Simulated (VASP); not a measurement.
Here is a VASP 6.6.1 calculation.

Contents of INCAR:

```
PREC     = Accurate       # precision mode
ENCUT    = 410            # plane-wave cutoff, eV
EDIFF    = 1E-6           # SCF threshold, eV
ISMEAR   = 0              # smearing method
SIGMA    = 0.03           # smearing width, eV
LREAL    = False          # projectors in reciprocal space
LASPH    = True           # aspherical terms in the spheres
NELM     = 120            # most SCF steps
ALGO     = Normal         # electronic algorithm
ISIF     = 2              # what is computed and relaxed
LWAVE    = False          # write WAVECAR
LCHARG   = False          # write CHGCAR
LDIPOL   = True         
IDIPOL   = 3            
DIPOL    = 0.5 0.5 0.292
GGA      = PE             # functional
IVDW     = 12             # dispersion correction
NBANDS   = 21             # bands
GGA_COMPAT= False        
NELMDL   = -8
```

KPOINTS

```
Automatic mesh
0
Gamma
  12 12 1
```

File POSCAR:

```
Ge
1.0
    4.0211921564      0.0000000000      0.0000000000
   -2.0105960782      3.4824545609      0.0000000000
    0.0000000000      0.0000000000     25.1599999975
Ge
2
Direct
    0.3333333333      0.6666666667      0.2781234872
    0.6666666667      0.3333333333      0.3053423316
```

Potentials or basis: VASP PAW PBE potentials, release 64 (Ge_d).

Run with:

```sh
$ cat potpaw_PBE.64/Ge_d/POTCAR > POTCAR
$ mpirun -np 1 vasp_std > vasp.out
```

(1) What does it give for the dispersion energy per atom?

(2) Predict the band gap on the k mesh.

(3) What does it give for the largest force?

## Answers

(1) -0.154 eV.

(2) zero (filled and empty bands touch).

(3) 0.003 eV/Å.

The PBE+D3(BJ) single point behind this (2 atoms in its input) took 4.1 min (wall time) on one MPI rank of Intel Xeon (Emerald Rapids). The host was shared, so the time is rough.
